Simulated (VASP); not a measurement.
# Si in VASP: notebook, part 3 of 3

VASP 6.6.1.

### Step 5. Electric field gradients, LDA (equal xx and yy strain of +2 %)

Contents of INCAR:

```
PREC = Accurate ; ENCUT = 400
EDIFF = 1E-8 ; ISMEAR = -1
SIGMA = 0.08 ; LREAL = False
LASPH = True ; NELM = 120
ALGO = Normal ; ISIF = 2
LWAVE = False ; LCHARG = False
GGA = CA ; LEFG = True
NBANDS = 11 ; GGA_COMPAT = False
```

Contents of KPOINTS:

```
Automatic mesh
0
Gamma
  12 12 12
```

Contents of POSCAR:

```
Si
1.0
    0.0000000000      2.7697794000      2.7154700000
    2.7697794000      0.0000000000      2.7154700000
    2.7697794000      2.7697794000      0.0000000000
Si
2
Direct
    0.5000000000      0.5000000000      0.5000000000
    0.7500000000      0.7500000000      0.7500000000
```

Potentials or basis: VASP PAW LDA potentials, release 64 (Si).

Run with:

```bash
$ cat potpaw_LDA.64/Si/POTCAR > POTCAR
$ mpirun -np 1 vasp_std > vasp.out
```

OUTCAR:

```text
PREC = Accurate
   ENCUT = 400
   EDIFF = 1E-8
   ISMEAR = -1
   LREAL = False
   LASPH = True
   NELM = 120
   ISIF = 2
   GGA = CA

 ion  position               nearest neighbor table
   1  0.500  0.500  0.500-   2 2.38   2 2.38   2 2.38   2 2.38
   2  0.750  0.750  0.750-   1 2.38   1 2.38   1 2.38   1 2.38

  LATTYP: Found a body centered tetragonal cell.
 ALAT       =     3.9170595923
 C/A-ratio  =     1.3864838847

  Lattice vectors:

 A1 = (   0.0000000000,  -2.7697794000,  -2.7154700000)
 A2 = (   0.0000000000,   2.7697794000,  -2.7154700000)
 A3 = (   2.7697794000,   0.0000000000,   2.7154700000)

Analysis of symmetry for initial positions (statically):
=====================================================================
 Subroutine PRICEL returns:
 Original cell was already a primitive cell.

 Routine SETGRP: Setting up the symmetry group for a
 body centered tetragonal supercell.

 Subroutine GETGRP returns: Found 16 space group operations
 (whereof  8 operations were pure point group operations)
 out of a pool of 16 trial point group operations.

The static configuration has the point symmetry D_2d.
 The point group associated with its full space group is D_4h.

Analysis of symmetry for dynamics (positions and initial velocities):
=====================================================================
 Subroutine PRICEL returns:
 Original cell was already a primitive cell.

 Routine SETGRP: Setting up the symmetry group for a
 body centered tetragonal supercell.

 Subroutine GETGRP returns: Found 16 space group operations
 (whereof  8 operations were pure point group operations)
[... 165 lines left out ...]
      6       7.9045      0.00000
      7       7.9045      0.00000
      8       8.1283      0.00000
      9      12.8839      0.00000
     10      12.9074      0.00000
     11      13.2492      0.00000
[... 309 lines left out ...]
 k-point    24 :      -0.4167    0.1667    0.0000
  band No.  band energies     occupation
      1      -3.8155      2.00000
      2      -1.2383      2.00000
      3       2.5356      2.00000
      4       3.7397      2.00000
      5       7.3330      0.00000
      6       9.3612      0.00000
      7       9.6385      0.00000
      8      12.9194      0.00000
      9      13.6529      0.00000
     10      14.0481      0.00000
     11      16.2896      0.00000

 [... further k-points ...]
[... 5 lines left out ...]
  --------------------------------------------------------------------------------------
  -------------------------------------------------------------------------------------
  Total       -1.3937703     -1.3937703     -0.9208141      0.0000000      0.0000000      0.0000000
  in kB      -53.5965000    -53.5965000    -35.4092869      0.0000000      0.0000000      0.0000000
  external PRESSURE =     -47.5340956 kB  Pullay stress =       0.0000000 kB

 VOLUME and BASIS-vectors are now :
 -----------------------------------------------------------------------------
  energy-cutoff  :      400.00
  volume of cell :       41.66
      direct lattice vectors                 reciprocal lattice vectors
     0.000000000  2.769779400  2.715470000    -0.180519792  0.180519792  0.184130187
     2.769779400  0.000000000  2.715470000     0.180519792 -0.180519792  0.184130187
     2.769779400  2.769779400  0.000000000     0.180519792  0.180519792 -0.184130187

 POSITION                                       TOTAL-FORCE (eV/Angst)
 -----------------------------------------------------------------------------------
      2.76978      2.76978      2.71547         0.000000      0.000000      0.000000
      4.15467      4.15467      4.07320        -0.000000     -0.000000     -0.000000
 -----------------------------------------------------------------------------------
    total drift:                                0.000000      0.000000     -0.000000

  FREE ENERGIE OF THE ION-ELECTRON SYSTEM (eV)
  ---------------------------------------------------
  free  energy   TOTEN  =       -11.8817507109 eV

  energy  without entropy=      -11.8813162024  energy(sigma->0) =      -11.88153346

 Electric field gradients (V/A^2)
---------------------------------------------------------------------
 ion       V_xx      V_yy      V_zz      V_xy      V_xz      V_yz
---------------------------------------------------------------------
   1      -0.119    -0.119     0.237     0.000    -0.000    -0.000
   2      -0.119    -0.119     0.237     0.000    -0.000    -0.000
---------------------------------------------------------------------

 Electric field gradients after diagonalization (V/A^2)
 (convention: |V_zz| > |V_xx| > |V_yy|)
----------------------------------------------------------------------
 ion       V_xx      V_yy      V_zz     asymmetry (V_yy - V_xx)/ V_zz
----------------------------------------------------------------------
   1      -0.119    -0.119     0.237       0.000
   2      -0.119    -0.119     0.237       0.000
----------------------------------------------------------------------

           NMR quadrupolar parameters

 Cq : quadrupolar parameter    Cq=e*Q*V_zz/h
 eta: asymmetry parameters     (V_yy - V_xx)/ V_zz
 Q  : nuclear electric quadrupole moment in mb (millibarn)
----------------------------------------------------------------------
 ion       Cq(MHz)       eta       Q (mb)
----------------------------------------------------------------------
   1       0.001       0.000       1.000
   2       0.001       0.000       1.000
----------------------------------------------------------------------
```

OSZICAR:

```text
N       E                     dE             d eps       ncg     rms          rms(c)
DAV:   1     0.473260002473E+01    0.47326E+01   -0.28123E+03  3586   0.475E+02
DAV:   2    -0.116501517939E+02   -0.16383E+02   -0.15720E+02  4832   0.781E+01
DAV:   3    -0.121132297009E+02   -0.46308E+00   -0.46213E+00  4619   0.119E+01
DAV:   4    -0.121168826487E+02   -0.36529E-02   -0.36525E-02  4342   0.134E+00
DAV:   5    -0.121169231968E+02   -0.40548E-04   -0.40548E-04  4621   0.126E-01    0.474E+00
DAV:   6    -0.119568705568E+02    0.16005E+00   -0.86715E-02  4072   0.116E+00    0.283E+00
DAV:   7    -0.118815380379E+02    0.75333E-01   -0.16042E-01  4172   0.164E+00    0.186E-01
DAV:   8    -0.118817675293E+02   -0.22949E-03   -0.69940E-03  4090   0.450E-01    0.764E-02
DAV:   9    -0.118817451264E+02    0.22403E-04   -0.19263E-04  4446   0.735E-02    0.599E-02
DAV:  10    -0.118817508568E+02   -0.57304E-05   -0.14648E-05  4199   0.222E-02    0.223E-02
DAV:  11    -0.118817507084E+02    0.14843E-06   -0.83205E-07  4269   0.464E-03    0.190E-03
DAV:  12    -0.118817507109E+02   -0.25702E-08   -0.20452E-08  4218   0.831E-04
   1 F= -.11881751E+02 E0= -.11881533E+02  d E =-.434509E-03
```

Wall time 42 s (1 thread of Intel Xeon 8481C, shared host); peak memory 0.16 GiB.

What came out:

```yaml
Free_energy: -11.8818 eV
Pressure: -4.8 GPa
Band_gap_on_the_k_mesh: 0.33 eV (least direct gap 2.35 eV)
Largest_electric_field_gradient_by_atom: Si +0.24 V/Å²
```

Caveat: the cell differs from its parent crystal (equal xx and yy strain of +2 %); the cell stands under tension; without QUAD_EFG the Cq values of the log hold for a quadrupole moment of 1 mb, not for the nuclei.

### Step 6. The runs side by side

```tsv
cell	gap on the mesh (eV)	pressure (GPa)
a = 3.821 Å, angles 60.7°, 2 atoms	0.45	-1.4
a = 3.879, b = 3.879, c = 3.917 Å, angles 59.7, 59.7, 60.7°, 2 atoms	0.33	-4.8
a = 3.802, b = 3.802, c = 3.763 Å, angles 60.3, 60.3, 59.3°, 2 atoms	0.29	2.5
```

Alike in all rows: task electric field gradients; level LDA; potentials or basis VASP PAW LDA potentials, release 64 (Si); no spin polarisation; k mesh 12 × 12 × 12; cutoff (eV) 400; smearing fermi-dirac 0.08 eV.

Caveats: the cell stands under tension (at least some runs).

Total energies depend on the potentials used, so only differences within one code and one set of settings carry meaning.
